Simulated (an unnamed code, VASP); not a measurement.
MnAu in VASP and in the unnamed code

File INCAR:

```
PREC = Accurate
ENCUT = 500
EDIFF = 1E-6
ISMEAR = -1
SIGMA = 0.1
LREAL = False
LASPH = True
NELM = 200
ALGO = Normal
ISIF = 2
LWAVE = False
LCHARG = True
ISPIN = 2
MAGMOM = 2.8 0
LORBIT = 11
LMAXMIX = 4
GGA = B5
ALDAX = 1.0
AGGAX = 1.0
AGGAC = 1.0
ALDAC = 0.0
LELF = True
LVHAR = True
NBANDS = 23
GGA_COMPAT = False
```

The input KPOINTS:

```
Automatic mesh
0
Gamma
  8 8 8
```

Contents of POSCAR:

```
MnAu
1.0
    3.2077580000      0.0000000000      0.0000000000
    0.0000000000      3.2077580000      0.0000000000
    0.0000000000      0.0000000000      3.2077580000
Mn Au
1 1
Direct
    0.5000000000      0.5000000000      0.5000000000
    0.0000000000      0.0000000000      0.0000000000
```

Input for the unnamed code:

```yaml
crystal:
  lattice:
    - [3.207758, 0.0, 0.0]
    - [0.0, 3.207758, 0.0]
    - [0.0, 0.0, 3.207758]
  atoms:
    - { symbol: Mn, position: [0.5, 0.5, 0.5], spin: 2.8 }
    - { symbol: Au, position: [0.0, 0.0, 0.0], spin: 0.0 }
kpoints:
  mp_grid:
    grid: [8, 8, 8]
    shift: [0.0, 0.0, 0.0]
hamiltonian:
  xc: blyp
  pseudopotentials:
    kind: paw
magnetization:
  spin_polarized: true
scf:
  occupations:
    method: fermi_dirac
    width: 0.1
output:
  stress: true
```

Alike in both runs: task single point; functional BLYP; k mesh 8 × 8 × 8; occupations fermi-dirac, width 0.1 eV; collinear spin.

|  | VASP | unnamed code |
| --- | --- | --- |
| version | VASP 6.6.1 | unnamed code |
| potentials or method | VASP PAW PBE potentials, release 64 (Mn_pv, Au), cutoff 500 eV | plane waves, PAW |
| valence electrons in the cell | 24 | 34 |

```tsv
	VASP	unnamed code	unnamed code less VASP
pressure (GPa)	7.5	7.2	-0.31
net moment per atom (μB)	1.98	1.98	+0.004
size of the moment on the site where the two differ most (μB)	3.77	3.81	+0.035
```

VASP's potentials were made for PBE, not for BLYP. Site moments also hang on the region over which each program counts them. VASP's potentials hold 24 valence electrons a cell and the unnamed code's 34, so a difference there can come from the potentials and not from the codes.

Spin-orbit coupling is off throughout.
